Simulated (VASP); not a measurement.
# Al6O (I4/mmm) in VASP: relaxation of cell and atoms with PBE

Aim: the relaxation of cell and atoms of Al6O with PBE.

Program: VASP 6.6.1. These are calculated values, not measurements. Logs are shortened: lines on timing, memory, paths and dates and some standing lists are left out, and cuts for length are marked.

## (1) The cell of the first run

The structure is tetragonal, space group I4/mmm (No. 139). The conventional cell has a = 6.727 Å, b = 6.727 Å, c = 5.431 Å, α = 90.00°, β = 90.00°, γ = 90.00°. Al (site symmetry m2m) has 1 O at 1.98 Å within 2.6 Å. Al (site symmetry -4m2) has 10 Al at 2.72 to 2.77 Å and 4 O at 3.63 Å within 3.7 Å. Within 2.6 Å of O (site symmetry 4/mmm) lie 4 Al at 1.98 Å.

The cell was generated, and may not be a known phase.

## (2) Relaxation of cell and atoms, PBE

Input file INCAR:

```
PREC = Accurate
ENCUT = 600
EDIFF = 1E-7
ISMEAR = 0
SIGMA = 0.1
LREAL = F
LASPH = T
NELM = 80
ALGO = Normal
ISIF = 3
LWAVE = F
LCHARG = F
GGA = PE
IBRION = 2
NSW = 100
EDIFFG = -0.01
```

Input file KPOINTS:

```
Automatic mesh
0
Gamma
  8 8 8
```

Input file POSCAR:

```
Al6O
1.0
   -3.3637166449      3.3637166449      2.7156664763
    3.3637166449     -3.3637166449      2.7156664763
    3.3637166449      3.3637166449     -2.7156664763
Al O
6 1
Direct
    0.2917577880      0.7082422120      0.0000000000
    0.7082422120      0.2917577880      0.0000000000
    0.2917577880      0.2917577880      0.5835155760
    0.7082422120      0.7082422120      0.4164844240
    0.7500000000      0.2500000000      0.5000000000
    0.2500000000      0.7500000000      0.5000000000
    0.5000000000      0.5000000000      0.0000000000
```

Potentials or basis: VASP PAW PBE potentials, release 64 (Al, O).

The run is started by

```sh
$ cat potpaw_PBE.64/Al/POTCAR potpaw_PBE.64/O/POTCAR > POTCAR
$ mpirun -np 1 vasp_std > vasp.out
```

OUTCAR:

```text
PREC = Accurate
   ENCUT = 600
   EDIFF = 1E-7
   ISMEAR = 0
   LREAL = F
   LASPH = T
   NELM = 80
   ISIF = 3
   GGA = PE
   IBRION = 2
   NSW = 100
   EDIFFG = -0.01

 ion  position               nearest neighbor table
   1  0.292  0.708  0.000-   7 1.98   6 2.77   5 2.77   6 2.77   5 2.77   3 2.80   4 2.80   2 2.83
                             2 2.83
   2  0.708  0.292  0.000-   7 1.98   5 2.77   6 2.77   5 2.77   6 2.77   3 2.80   4 2.80   1 2.83
                             1 2.83
   3  0.292  0.292  0.584-   7 1.98   6 2.77   5 2.77   6 2.77   5 2.77   2 2.80   1 2.80   4 2.83
                             4 2.83
   4  0.708  0.708  0.416-   7 1.98   5 2.77   6 2.77   6 2.77   5 2.77   2 2.80   1 2.80   3 2.83
                             3 2.83
   5  0.750  0.250  0.500-   6 2.72   6 2.72   4 2.77   3 2.77   2 2.77   2 2.77   1 2.77   1 2.77
                             4 2.77   3 2.77
   6  0.250  0.750  0.500-   5 2.72   5 2.72   4 2.77   3 2.77   1 2.77   1 2.77   2 2.77   2 2.77
                             4 2.77   3 2.77
   7  0.500  0.500  0.000-   3 1.98   4 1.98   1 1.98   2 1.98

  LATTYP: Found a body centered tetragonal cell.
 ALAT       =     6.7274332898
 C/A-ratio  =     0.8073410346

  Lattice vectors:

 A1 = (  -3.3637166449,   3.3637166449,   2.7156664763)
 A2 = (   3.3637166449,  -3.3637166449,   2.7156664763)
 A3 = (   3.3637166449,   3.3637166449,  -2.7156664763)

Analysis of symmetry for initial positions (statically):
=====================================================================
 Subroutine PRICEL returns:
 Original cell was already a primitive cell.

 Routine SETGRP: Setting up the symmetry group for a
 body centered tetragonal supercell.

 Subroutine GETGRP returns: Found 16 space group operations
 (whereof 16 operations were pure point group operations)
 out of a pool of 16 trial point group operations.

The static configuration has the point symmetry D_4h.

Analysis of symmetry for dynamics (positions and initial velocities):
=====================================================================
 Subroutine PRICEL returns:
 Original cell was already a primitive cell.

 Routine SETGRP: Setting up the symmetry group for a
[... 184 lines left out ...]
     3.363716645 -3.363716645  2.715666476     0.148645101  0.000000000  0.184116866
     3.363716645  3.363716645 -2.715666476     0.148645101  0.148645101  0.000000000

 POSITION                                       TOTAL-FORCE (eV/Angst)
 -----------------------------------------------------------------------------------
      1.40094     -1.40094      2.71567        -0.023148      0.023148      0.000000
     -1.40094      1.40094      2.71567         0.023148     -0.023148      0.000000
      1.96278      1.96278     -0.00000         0.023148      0.023148      0.000000
      1.40094      1.40094      2.71567        -0.023148     -0.023148     -0.000000
      0.00000      3.36372      1.35783        -0.000000      0.000000     -0.000000
      3.36372      0.00000      1.35783        -0.000000      0.000000     -0.000000
      0.00000      0.00000      2.71567        -0.000000      0.000000     -0.000000
 -----------------------------------------------------------------------------------
    total drift:                                0.000000      0.000000      0.000000

  FREE ENERGIE OF THE ION-ELECTRON SYSTEM (eV)
  ---------------------------------------------------
  free  energy   TOTEN  =       -30.3635922656 eV

  energy  without entropy=      -30.3501365722  energy(sigma->0) =      -30.35686442

--------------------------------------- Ionic step        2  -------------------------------------------

 number of electron      24.0000001 magnetization

 Free energy of the ion-electron system (eV)
  ---------------------------------------------------
  ext. energy  EPLUGINS =         0.00000000
  ---------------------------------------------------
  free energy    TOTEN  =       -30.36378197 eV

  energy without entropy =      -30.35030000  energy(sigma->0) =      -30.35704099

 E-fermi :   6.3913     XC(G=0):  -9.4733

 val. band max:        6.3803640380   @ k =   0.1250   0.1250  -0.0000
 cond. band min:       6.4031879106   @ k =  -0.1250  -0.2500   0.1250
 fundamental gap:      0.0228238726
 Fermi energy:         6.3913335319

 k-point     1 :       0.0000    0.0000    0.0000
  band No.  band energies     occupation
      1     -14.1723      2.00000
      2      -3.4148      2.00000
      3      -1.6237      2.00000
      4      -1.6237      2.00000
      5       1.1717      2.00000
      6       2.1044      2.00000
[... 433 lines left out ...]
      3      -2.4032      2.00000
      4      -0.8562      2.00000
      5      -0.1039      2.00000
      6       0.5221      2.00000
[... 8 lines left out ...]
     15       8.4772      0.00000
     16       8.7717      0.00000

 [... further k-points ...]

------------------------ aborting loop because EDIFF is reached ----------------------------------------

  FORCE on cell =-STRESS in cart. coord.  units (eV):
  Direction    XX          YY          ZZ          XY          YZ          ZX
  --------------------------------------------------------------------------------------
  -------------------------------------------------------------------------------------
  Total        0.0453276      0.0453276      0.0615574      0.0000000      0.0000000      0.0000000
  in kB        0.5918554      0.5918554      0.8037727      0.0000000      0.0000000      0.0000000
  external PRESSURE =       0.6624945 kB  Pullay stress =       0.0000000 kB

 VOLUME and BASIS-vectors are now :
 -----------------------------------------------------------------------------
  energy-cutoff  :      600.00
  volume of cell :      122.70
      direct lattice vectors                 reciprocal lattice vectors
    -3.360624564  3.360624564  2.716175107     0.000000000  0.148781868  0.184082388
     3.360624564 -3.360624564  2.716175107     0.148781868  0.000000000  0.184082388
     3.360624564  3.360624564 -2.716175107     0.148781868  0.148781868  0.000000000

 POSITION                                       TOTAL-FORCE (eV/Angst)
 -----------------------------------------------------------------------------------
      1.39853     -1.39853      2.71618         0.001761     -0.001761     -0.000000
     -1.39853      1.39853      2.71618        -0.001761      0.001761     -0.000000
      1.96209      1.96209     -0.00000        -0.001761     -0.001761      0.000000
      1.39853      1.39853      2.71618         0.001761      0.001761     -0.000000
      0.00000      3.36062      1.35809         0.000000     -0.000000      0.000000
      3.36062      0.00000      1.35809        -0.000000      0.000000      0.000000
      3.36062      3.36062      0.00000        -0.000000      0.000000      0.000000
 -----------------------------------------------------------------------------------
    total drift:                               -0.000000     -0.000000      0.000000

  FREE ENERGIE OF THE ION-ELECTRON SYSTEM (eV)
  ---------------------------------------------------
  free  energy   TOTEN  =       -30.3637819654 eV

  energy  without entropy=      -30.3503000049  energy(sigma->0) =      -30.35704099

 reached required accuracy - stopping structural energy minimisation
```

It took 2.3 min on 1 thread of Intel Xeon 6975P-C (Granite Rapids), shared host; peak memory 0.4 GiB.

Results:

```yaml
Free_energy: -30.3638 eV
Relaxed_volume: 17.53 Å³/atom
Relaxed_cell: a = 5.474 Å, b = 5.474 Å, c = 5.474 Å, α = 104.25°, β = 104.25°, γ = 120.50°
Space_group_after_relaxing_to_0.1_Å: I4/mmm (No. 139)
Energy_gained_by_relaxing: 0.0 meV/atom
Ionic_steps: 2
Pressure_after_relaxing: 0.1 GPa
Band_gap_on_the_k_mesh: zero (bands 12 and 13 overlap by 2.09 eV)
```

Forces on the atoms (eV/Å):
```
Al   0.002 -0.002  0.000
Al  -0.002  0.002  0.000
Al  -0.002 -0.002  0.000
Al   0.002  0.002  0.000
Al   0.000  0.000  0.000
Al   0.000  0.000  0.000
O    0.000  0.000  0.000
```

Step by step:
| step | energy change (eV) | largest force (eV/Å) | pressure (GPa) | volume (Å³) |
| --- | --- | --- | --- | --- |
| 1 | 0.0000 | 0.0327 | -0.10 | 122.91 |
| 2 | -0.0002 | 0.0025 | 0.07 | 122.70 |

Final structure:
```xyz
7
Lattice="-3.3606 3.3606 2.7162 3.3606 -3.3606 2.7162 3.3606 3.3606 -2.7162" Properties=species:S:1:pos:R:3 pbc="T T T"
Al    1.3985   -1.3985    2.7162
Al   -1.3985    1.3985    2.7162
Al    1.9621    1.9621    0.0000
Al    1.3985    1.3985    2.7162
Al    0.0000    3.3606    1.3581
Al    3.3606    0.0000    1.3581
O     3.3606    3.3606    0.0000
```

The gap in the log of VASP goes by the Fermi energy; the results here count the filled bands.